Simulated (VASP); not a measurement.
Runs of VASP 6.6.1 on Hg. The structure is that of space group I4/mmm (No. 139), or close to it. The cells are those of the table. 

```csv
cell,gap on the mesh (eV),pressure (GPa)
"a = 3.313 Å, angles 106.7, 106.7, 115.2°, 1 atom",none,-2.7
"a = 3.601 Å, angles 104.6, 104.6, 119.7°, 1 atom",none,-2.7
"a = 3.575 Å, angles 106.6, 106.6, 115.3°, 1 atom",none,-2.8
"a = 3.457 Å, angles 104.6, 104.6, 119.8°, 1 atom",none,(a)
```

Alike in all rows: task single point; level PBEsol; potentials or basis VASP PAW PBE potentials, release 64 (Hg); no spin polarisation; k mesh 16 × 16 × 16; cutoff (eV) 520; smearing gaussian 0.1 eV.

Task: Estimate the missing entries.

Result: (a) -3.0.

Caveats: the PAW data sets were made with another functional, which shifts forces and pressure a little; spin-orbit coupling is left out, which moves the levels of the heavy elements; the cell stands under tension (at least some runs).

A k mesh can miss the band edges, and the runs leave out spin-orbit coupling on Hg.

A gap of «none» marks levels without a gap at the run's occupations.

Run times: 4 timed runs behind this (PBEsol single point) took 2.1 to 2.9 min of wall time each, on one MPI rank of Intel Xeon Platinum 8259CL (Skylake/Cascade Lake). Launch command: `mpirun -np 1 vasp_std > vasp.out`. The hosts were shared with other jobs, which can slow a run.
